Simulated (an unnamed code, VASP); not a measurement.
Two plane-wave programs on FeGe

```
CELL_PARAMETERS angstrom
4.55406 0.00000 0.00000
0.00000 4.55406 0.00000
0.00000 0.00000 4.55406
ATOMIC_POSITIONS crystal
Fe 0.13605 0.13605 0.13605
Fe 0.36395 0.86395 0.63605
Fe 0.63605 0.36395 0.86395
Fe 0.86395 0.63605 0.36395
Ge 0.83938 0.83938 0.83938
Ge 0.66062 0.16062 0.33938
Ge 0.33938 0.66062 0.16062
Ge 0.16062 0.33938 0.66062
```

Alike in both runs: functional PBE; k mesh 10 × 10 × 10; occupations gaussian, width 0.03 eV; no spin polarisation.

The unnamed code relaxed the structure, and its values are those at the end. VASP's run is a single point on that final structure, the one shown.

|  | VASP | unnamed code |
| --- | --- | --- |
| version | VASP 6.6.1 | unnamed code |
| potentials or method | VASP PAW PBE potentials, release 64 (Fe, Ge_d) | scalar-relativistic, plane waves, PAW |
| plane-wave cutoff (eV) | 520 | 500 |
| valence electrons in the cell | 88 | 120 |

```tsv
	VASP	unnamed code	unnamed code less VASP
gap on the k mesh at the Fermi level (eV)	0.11	0.12	+0.005
least direct gap on the mesh (eV)	0.13	0.14	+0.005
pressure (GPa)	11.8	11.3	-0.40
rms of the force components (eV/Å)	0.014	0.002	-0.0125
```

With one functional, cell and mesh, what is left measures potentials, basis and numerics. VASP's potentials hold 88 valence electrons a cell and the unnamed code's 120, so a difference there can come from the potentials and not from the codes. The unnamed code's warnings: stress scf threshold loose.

Time and hardware:

|  | unnamed code | VASP |
| --- | --- | --- |
| wall time | 75 s | not given |
| run on | 4 threads | 1 core |
| processor | Arm Neoverse V1 | Intel Xeon 6975P-C (Granite Rapids) |
| launch command | `dft run input.yaml --threads 4 --pin off --max-ram 10240MiB --backend cpu --events-out ev --progress --plain --runs-dir out` | `mpirun -np 1 vasp_std > vasp.out` |

Each run was timed once on a shared host, so it is rough. The unnamed code's time covers its whole relaxation, of 4 steps. The unnamed code was a development build.
